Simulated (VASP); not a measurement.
Here is a VASP 6.6.1 calculation.

File INCAR:

```
SYSTEM = Hf8O15
  ALGO = Normal
  EDIFF = 1E-6
  ENCUT = 520
  GGA = PE
  GGA_COMPAT = .False.
  ISIF = 2
  ISMEAR = -1
  LASPH = .True.
  LCHARG = .False.
  LREAL = .False.
  LWAVE = .False.
  NBANDS = 102
  NELECT = 168.0
  NELM = 120
  PREC = Accurate
  SIGMA = 0.01
```

The input KPOINTS:

```
Automatic mesh
0
Gamma
  2 2 2
  0.5 0.5 0.5
```

The input POSCAR:

```
Hf8O15
1.0
    0.0000000000      5.0690718900      5.1011025500
    5.2936327600      0.0000000000      5.1011025500
    5.2936327600      5.0690718900      0.0000000000
Hf O
8 15
Direct
    0.2376721100      0.0076108400      0.0278754200
    0.7620085600      0.5027490100      0.5228960300
    0.2526019900      0.4748254800      1.0205250900
    0.7740414200      0.9731630400      0.4980541200
    0.2298969300      0.0113539600      0.5191611900
    0.7204622900      0.5260637700      0.0145136200
    0.2441803300      0.4946673400      0.4645761200
    0.7482647800      0.9916191300      0.9772570700
    0.0508563400      0.3446332200      0.0149344400
    0.5430115600      0.8215317200      0.5318182700
    0.9006413900      0.9867769400      0.1561442700
    0.1100608300      0.3838652800      0.3599716900
    0.6085644100      0.8787281600      0.8536275400
    0.3387301700      0.6473314900      0.1189171300
    0.8435147800      0.1487664100      0.6160921600
    0.1374788300      0.8448997100      0.4139053300
    0.5958452800      0.3803653900      0.8729797400
    0.3947423900      0.0913674300      0.1479427700
    0.8983615500      0.5845099700      0.6488424600
    0.2339384500      0.1616517300      0.7029668500
    0.7334598700      0.6549578800      0.2032229100
    0.0983123700      0.7797623200      0.8288408200
    0.5818081900      0.3036467100      0.3567853400
```

Potentials or basis: VASP PAW PBE potentials, release 64 (Hf_pv, O).

Launch:

```console
$ cat potpaw_PBE.64/Hf_pv/POTCAR potpaw_PBE.64/O/POTCAR > POTCAR
$ mpirun -np 1 vasp_std > vasp.out
```

(1) What does it give for the largest force?

## Answers

(1) 0.521 eV/Å.

Caveat: the cell carries a net charge on a neutralising background, which shifts energy and pressure.

Cost: the PBE single point behind this (23 atoms in its input) took 15 min of wall time on one MPI rank of virtual AMD Turin. The host was shared with other jobs.
